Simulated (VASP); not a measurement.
# CdTe (F-43m) in VASP: single point with PBE+D3(BJ)

Aim: the single point of CdTe with PBE+D3(BJ).

Everything below comes from runs of VASP 6.6.1. Logs are shortened: lines on timing, memory, paths and dates and some standing lists are left out, and cuts for length are marked.

## 1. The cell of the first run

The structure is cubic, space group F-43m (No. 216). Conventional cell: a = 6.517 Å, b = 6.517 Å, c = 6.517 Å, α = 90.00°, β = 90.00°, γ = 90.00°. Cd (site symmetry -43m) has 4 Te at 2.82 Å within 3.7 Å. Te (site symmetry -43m) has 4 Cd at 2.82 Å within 3.7 Å.

## 2. Single point, PBE+D3(BJ)

The input, INCAR:

```
PREC = Accurate ; ENCUT = 500
EDIFF = 1E-6 ; ISMEAR = 0
SIGMA = 0.02 ; LREAL = False
LASPH = True ; NELM = 120
ALGO = Normal ; ISIF = 2
LWAVE = False ; LCHARG = True
GGA = PE ; IVDW = 12
LELF = True ; LVHAR = True
NBANDS = 16 ; GGA_COMPAT = False
```

The input, KPOINTS:

```
regular mesh
0
Gamma
  8 8 8
```

The input, POSCAR:

```
CdTe
1.0
    0.0000000000      3.2586505107      3.2586505107
    3.2586505107      0.0000000000      3.2586505107
    3.2586505107      3.2586505107      0.0000000000
Cd Te
1 1
Direct
    0.0000000000      0.0000000000      0.0000000000
    0.7500000000      0.7500000000      0.7500000000
```

Potentials or basis: VASP PAW PBE potentials, release 64 (Cd, Te).

Launch:

```bash
cat potpaw_PBE.64/Cd/POTCAR potpaw_PBE.64/Te/POTCAR > POTCAR
mpirun -np 1 vasp_std > vasp.out
```

OUTCAR:

```text
PREC = Accurate
   ENCUT = 500
   EDIFF = 1E-6
   ISMEAR = 0
   LREAL = False
   LASPH = True
   NELM = 120
   ISIF = 2
   GGA = PE
   IVDW = 12
 IVDW          = 12

 ion  position               nearest neighbor table
   1  0.000  0.000  0.000-   2 2.82   2 2.82   2 2.82   2 2.82
   2  0.750  0.750  0.750-   1 2.82   1 2.82   1 2.82   1 2.82

  LATTYP: Found a face centered cubic cell.
 ALAT       =     6.5173010214

  Lattice vectors:

 A1 = (   0.0000000000,   3.2586505107,   3.2586505107)
 A2 = (   3.2586505107,   0.0000000000,   3.2586505107)
 A3 = (   3.2586505107,   3.2586505107,   0.0000000000)

Analysis of symmetry for initial positions (statically):
=====================================================================
 Subroutine PRICEL returns:
 Original cell was already a primitive cell.

 Routine SETGRP: Setting up the symmetry group for a
 face centered cubic supercell.

 Subroutine GETGRP returns: Found 24 space group operations
 (whereof 24 operations were pure point group operations)
 out of a pool of 48 trial point group operations.

The static configuration has the point symmetry T_d .

Analysis of symmetry for dynamics (positions and initial velocities):
=====================================================================
 Subroutine PRICEL returns:
 Original cell was already a primitive cell.

 Routine SETGRP: Setting up the symmetry group for a
 face centered cubic supercell.

 Subroutine GETGRP returns: Found 24 space group operations
 (whereof 24 operations were pure point group operations)
 out of a pool of 48 trial point group operations.

The dynamic configuration has the point symmetry T_d .

 Subroutine INISYM returns: Found 24 space group operations
 (whereof 24 operations are pure point group operations),
 and found     1 'primitive' translations

----------------------------------------------------------------------------------------

                                     Primitive cell

  volume of cell :      69.2059

  direct lattice vectors                    reciprocal lattice vectors
     0.000000000  3.258650511  3.258650511    -0.153437749  0.153437749  0.153437749
     3.258650511  0.000000000  3.258650511     0.153437749 -0.153437749  0.153437749
     3.258650511  3.258650511  0.000000000     0.153437749  0.153437749 -0.153437749

  length of vectors
     4.608427747  4.608427747  4.608427747     0.265761978  0.265761978  0.265761978

  position of ions in fractional coordinates (direct lattice)
     0.000000000  0.000000000  0.000000000
     0.750000000  0.750000000  0.750000000

  ion indices of the primitive-cell ions
   primitive index   ion index
                 1           1
                 2           2

----------------------------------------------------------------------------------------

 KPOINTS: regular mesh

Automatic generation of k-mesh.
 Grid dimensions read from file:
 generate k-points for:    8    8    8

 Generating k-lattice:

  Cartesian coordinates                     Fractional coordinates (reciprocal lattice)
    -0.019179719  0.019179719  0.019179719     0.125000000  0.000000000  0.000000000
     0.019179719 -0.019179719  0.019179719     0.000000000  0.125000000  0.000000000
     0.019179719  0.019179719 -0.019179719     0.000000000  0.000000000  0.125000000

  Length of vectors
     0.033220247  0.033220247  0.033220247

  Shift w.r.t. Gamma in fractional coordinates (k-lattice)
     0.000000000  0.000000000  0.000000000

 Subroutine IBZKPT returns following result:
 ===========================================

 Found     29 irreducible k-points:

 Following reciprocal coordinates:
            Coordinates               Weight
  0.000000  0.000000  0.000000      1.000000
  0.125000  0.000000  0.000000      8.000000
  0.250000  0.000000  0.000000      8.000000
  0.375000  0.000000  0.000000      8.000000
  0.500000  0.000000  0.000000      4.000000
  0.125000  0.125000  0.000000      6.000000
[... 16 lines left out ...]
  0.500000  0.250000  0.125000     48.000000
 -0.375000  0.250000  0.125000     24.000000
 [... further k-points ...]
   k-points           NKPTS =     29   k-points in BZ     NKDIM =     29   number of bands    NBANDS=     16
   number of dos      NEDOS =    301   number of ions     NIONS =      2
   total plane-waves  NPLWV =  46656
   dimension x,y,z NGX =    36 NGY =   36 NGZ =   36
   dimension x,y,z NGXF=    72 NGYF=   72 NGZF=   72
   ions per type =               1   1
   NGX,Y,Z   is equivalent  to a cutoff of  12.99, 12.99, 12.99 a.u.
   NGXF,Y,Z  is equivalent  to a cutoff of  25.97, 25.97, 25.97 a.u.
 SYSTEM =  unknown system
   PREC   = accura    normal or accurate (medium, high low for compatibility)
   ISTART =      0    job   : 0-new  1-cont  2-samecut
   ICHARG =      2    charge: 1-file 2-atom 10-const
   ISPIN  =      1    spin polarized calculation?
   LNONCOLLINEAR =      F non collinear calculations
   LSORBIT =      F    spin-orbit coupling
   LASPH  =      T    aspherical Exc in radial PAW
   ENCUT  =  500.0 eV  36.75 Ry    6.06 a.u.   8.40  8.40  8.40*2*pi/ulx,y,z
   NELM   =    120;   NELMIN=  2; NELMDL= -5     # of ELM steps
   EDIFF  = 0.1E-05   stopping-criterion for ELM
   LREAL  =      F    real-space projection
   EDIFFG = 0.1E-04   stopping-criterion for IOM
   NSW    =      0    number of steps for IOM
   IBRION =     -1    ionic relax: 0-MD 1-quasi-New 2-CG
   NFREE  =      0    steps in history (QN), initial steepest desc. (CG)
   ISIF   =      2    stress and relaxation
   ISYM   =      2    0-nonsym 1-usesym 2-fastsym
   POTIM  = 0.5000    time-step for ionic-motion
   TEBEG  =    0.0;   TEEND  =   0.0 temperature during run
   PSTRESS=    0.0 pullay stress
   NELECT =      18.0000    total number of electrons
   NUPDOWN=      -1.0000    fix difference up-down
   EMIN   =  10.00;   EMAX   =-10.00  energy-range for DOS
   EFERMI =   0.00;   METHOD = LEGACY
   ISMEAR =     0;   SIGMA  =   0.02  broadening in eV -4-tet -1-fermi 0-gaus
   EFERMI_NEDOS =   21; number of points for ismear=-14 and -15
   IALGO  =     38    algorithm
   IMIX   =      4    mixing-type and parameters
     AMIX     =   0.40;   BMIX     =  1.00
     AMIX_MAG =   1.60;   BMIX_MAG =  1.00
  volume/ion in A,a.u.               =      34.60       233.51
  Fermi-wavevector in a.u.,A,eV,Ry     =   1.045004  1.974771 14.858011  1.092033
  Thomas-Fermi vector in A             =   2.179781
   LORBIT       =      0    0 simple, 1 ext, 2 COOP (PROOUT), +10 PAW based schemes
   GGA     = PE    functional components
   LHFCALC =     F    Hartree Fock is set to
   AEXX    =    0.0000 exact exchange contribution
   IVDW    =    12    specifies the selected vdW correction
   LEPSILON=     F    determine dielectric tensor
   LRPA    =     F    only Hartree local field effects (RPA)
 non-spin polarized calculation
 Gauss-broadening in eV      SIGMA  =   0.02
  energy-cutoff  :      500.00
  volume of cell :       69.21
 maximum number of plane-waves:      1807
 NGX is ok and might be reduce to    36

 number of electron      18.0000001 magnetization

 Free energy of the ion-electron system (eV)
  ---------------------------------------------------
  ext. energy  EPLUGINS =         0.00000000
  ---------------------------------------------------
  free energy    TOTEN  =        -4.79199569 eV

  energy without entropy =       -4.79199569  energy(sigma->0) =       -4.79199569

 E-fermi :   2.3067     XC(G=0):  -8.5107

 val. band max:        2.1952887419   @ k =   0.0000   0.0000   0.0000
 cond. band min:       2.9160354588   @ k =   0.0000   0.0000   0.0000
 fundamental gap:      0.7207467169
 Fermi energy:         2.3067157437

 k-point     1 :       0.0000    0.0000    0.0000
  band No.  band energies     occupation
      1      -8.8834      2.00000
      2      -6.0335      2.00000
      3      -6.0335      2.00000
      4      -6.0335      2.00000
      5      -5.7852      2.00000
      6      -5.7852      2.00000
[... 8 lines left out ...]
     15      11.5241      0.00000
     16      11.5241      0.00000

 k-point     2 :       0.1250    0.0000    0.0000
  band No.  band energies     occupation
      1      -8.8273      2.00000
      2      -6.0229      2.00000
      3      -6.0229      2.00000
      4      -5.9887      2.00000
      5      -5.7860      2.00000
      6      -5.7860      2.00000
[... 8 lines left out ...]
     15      10.8350      0.00000
     16      10.8350      0.00000

 k-point     3 :       0.2500    0.0000    0.0000
  band No.  band energies     occupation
      1      -8.6916      2.00000
      2      -5.9995      2.00000
      3      -5.9995      2.00000
      4      -5.8396      2.00000
      5      -5.7855      2.00000
      6      -5.7855      2.00000
[... 8 lines left out ...]
     15      10.6329      0.00000
     16      10.6329      0.00000

 k-point     4 :       0.3750    0.0000    0.0000
  band No.  band energies     occupation
      1      -8.5573      2.00000
      2      -5.9799      2.00000
      3      -5.9799      2.00000
      4      -5.7804      2.00000
      5      -5.7804      2.00000
      6      -5.5968      2.00000
[... 8 lines left out ...]
     15      11.4192      0.00000
     16      11.4192      0.00000
[... 324 lines left out ...]
 k-point    22 :       0.3750    0.2500    0.1250
  band No.  band energies     occupation
      1      -8.5924      2.00000
      2      -5.9727      2.00000
      3      -5.9614      2.00000
      4      -5.8291      2.00000
      5      -5.7759      2.00000
      6      -5.6991      2.00000
[... 8 lines left out ...]
     15      11.9587      0.00000
     16      12.5893      0.00000

 k-point    23 :       0.5000    0.2500    0.1250
  band No.  band energies     occupation
      1      -8.4876      2.00000
      2      -5.9539      2.00000
      3      -5.9444      2.00000
      4      -5.8109      2.00000
      5      -5.7757      2.00000
      6      -5.4842      2.00000
[... 8 lines left out ...]
     15      12.1372      0.00000
     16      12.8686      0.00000

 k-point    24 :      -0.3750    0.2500    0.1250
  band No.  band energies     occupation
      1      -8.4454      2.00000
      2      -5.9490      2.00000
      3      -5.9375      2.00000
      4      -5.7997      2.00000
      5      -5.7798      2.00000
      6      -5.3552      2.00000
[... 8 lines left out ...]
     15      12.2895      0.00000
     16      12.7717      0.00000

 [... further k-points ...]

------------------------ aborting loop because EDIFF is reached ----------------------------------------

 Edisp (eV)   -0.67047

 E8    (eV) :    -0.3008

  FORCE on cell =-STRESS in cart. coord.  units (eV):
  Direction    XX          YY          ZZ          XY          YZ          ZX
  --------------------------------------------------------------------------------------
  -------------------------------------------------------------------------------------
  Total       0.05219     0.05219     0.05219    -0.00000    -0.00000    -0.00000
  in kB       1.20816     1.20816     1.20816    -0.00000    -0.00000    -0.00000
  external pressure =        1.21 kB  Pullay stress =        0.00 kB

 VOLUME and BASIS-vectors are now :
 -----------------------------------------------------------------------------
  energy-cutoff  :      500.00
  volume of cell :       69.21
      direct lattice vectors                 reciprocal lattice vectors
     0.000000000  3.258650511  3.258650511    -0.153437749  0.153437749  0.153437749
     3.258650511  0.000000000  3.258650511     0.153437749 -0.153437749  0.153437749
     3.258650511  3.258650511  0.000000000     0.153437749  0.153437749 -0.153437749

 POSITION                                       TOTAL-FORCE (eV/Angst)
 -----------------------------------------------------------------------------------
      0.00000      0.00000      0.00000         0.000000      0.000000     -0.000000
      4.88798      4.88798      4.88798        -0.000000     -0.000000      0.000000
 -----------------------------------------------------------------------------------
    total drift:                               -0.000000     -0.000000     -0.000000

  FREE ENERGIE OF THE ION-ELECTRON SYSTEM (eV)
  ---------------------------------------------------
  free  energy   TOTEN  =        -5.4624610832 eV

  energy  without entropy=       -5.4624610832  energy(sigma->0) =       -5.46246108
```

Run time: 23 s. Hardware: 1 thread of Intel Xeon 8481C, shared host; peak memory 0.22 GiB.

Results:

| Quantity | Value |
| --- | --- |
| Free energy | -5.4625 eV |
| Pressure | 0.1 GPa |
| Band gap on the k mesh | 0.72 eV |
| Dispersion energy per atom | -0.335 eV |

Levels at points of the mesh, in eV from the valence-band top:
| k point | band 7 | band 8 | band 9 | band 10 | band 11 | band 12 |
| --- | --- | --- | --- | --- | --- | --- |
| (0.00, 0.00, 0.00) | 0.00 | 0.00 | 0.00 | 0.72 | 4.61 | 4.61 |
| (0.50, 0.00, 0.00) | -4.33 | -0.75 | -0.75 | 1.80 | 5.20 | 5.20 |
| (0.50, 0.50, 0.00) | -4.23 | -1.81 | -1.81 | 2.64 | 2.67 | 8.75 |

Caveat: semilocal functionals underestimate gaps, and a narrow one can read as zero; spin-orbit coupling is left out, which moves the levels of the heavy elements.
